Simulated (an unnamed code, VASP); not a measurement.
## Two plane-wave programs on Re

```
Re
1.0
     2.73819    0.00000    0.00000
    -1.36910    2.37134    0.00000
     0.00000    0.00000    4.41486
Re
2
Direct
  0.33333 0.66667 0.25000
  0.66667 0.33333 0.75000
```

Alike in both runs: functional LDA; k mesh 20 × 20 × 12; occupations fermi-dirac, width 0.08 eV; no spin polarisation.

The unnamed code relaxed the structure, and its values are those at the end. VASP's run is a single point on that final structure, the one shown.

```csv
,VASP,unnamed code
version,VASP 6.6.1,unnamed code
potentials or method,"VASP PAW LDA potentials, release 64 (Re_sv_GW)","PAW with the unnamed code's default frozen-core files, scalar-relativistic"
plane-wave cutoff (eV),560,420
valence electrons in the cell,30,30
```

```csv
,VASP,unnamed code,unnamed code less VASP
pressure (GPa),0.0,0.0,+0.03
```

LDA's correlation is that of Perdew and Zunger in VASP and of Perdew and Wang (1992) in the unnamed code.

Spin-orbit coupling is off throughout.

Run times:

- unnamed code: 24 s of wall time on 1 thread of an Intel Xeon Platinum 8488C (Sapphire Rapids), started by `dft run input.yaml --threads 1 --pin off --max-ram 3072MiB --backend cpu --events-out ev --progress --plain --runs-dir out`.

Each run was timed once on a shared host, so it is rough. The unnamed code's time covers its whole relaxation, of 5 steps. The unnamed code was a development build.
